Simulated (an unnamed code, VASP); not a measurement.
Ti5Al6Ni in VASP and in the unnamed code

```
CELL_PARAMETERS angstrom
2.83039 0.00000 0.00000
0.00000 2.83039 0.00000
0.00000 0.00000 23.27280
ATOMIC_POSITIONS crystal
Ti 0.50000 0.50000 0.82497
Ti 0.50000 0.50000 0.00000
Ti 0.50000 0.50000 0.17503
Ti 0.50000 0.50000 0.34986
Ti 0.50000 0.50000 0.65014
Al 0.00000 0.00000 0.73747
Al 0.00000 0.00000 0.91244
Al 0.00000 0.00000 0.08756
Al 0.00000 0.00000 0.26253
Al 0.00000 0.00000 0.43600
Al 0.00000 0.00000 0.56400
Ni 0.50000 0.50000 0.50000
```

Alike in both runs: task single point; functional PBE; k mesh 8 × 8 × 1; occupations gaussian, width 0.2 eV; no spin polarisation.

```csv
,VASP,unnamed code
version,VASP 6.6.1,unnamed code
potentials or method,"VASP PAW PBE potentials, release 64 (Ti_sv, Al, Ni)","scalar-relativistic, plane waves, PAW"
plane-wave cutoff (eV),550,420
valence electrons in the cell,88,96
```

The unnamed code gave:

| Quantity | Value |
| --- | --- |
| gap on the k mesh at the Fermi level (eV) | none |
| pressure (GPa) | 0.1 |
| traceless stress, the component that is largest in VASP (GPa) | -0.69 |
| rms of the force components (eV/Å) | 0.011 |

What did VASP give for the same quantities?

gap on the k mesh at the Fermi level (eV): none; pressure (GPa): 0.0; traceless stress, the component that is largest in VASP (GPa): -0.68; rms of the force components (eV/Å): 0.010.

Atom by atom the forces differ by 0.004 eV/Å (rms over components). A gap of «none» marks a metal or a gap that the smearing closes. VASP's potentials hold 88 valence electrons a cell and the unnamed code's 96, so a difference there can come from the potentials and not from the codes.

Cost of the runs:

- unnamed code: 6.2 s of wall time on 1 thread of an Intel Xeon 6975P-C (Granite Rapids), started by `dft run input.yaml --threads 1 --pin off --max-ram 2560MiB --backend cpu --events-out ev --progress --plain --runs-dir out`.

Each time is that of a single run on a shared host, so it is rough. A time includes anything else that the run computed. The unnamed code was a development build. These times show the scale of the cost.
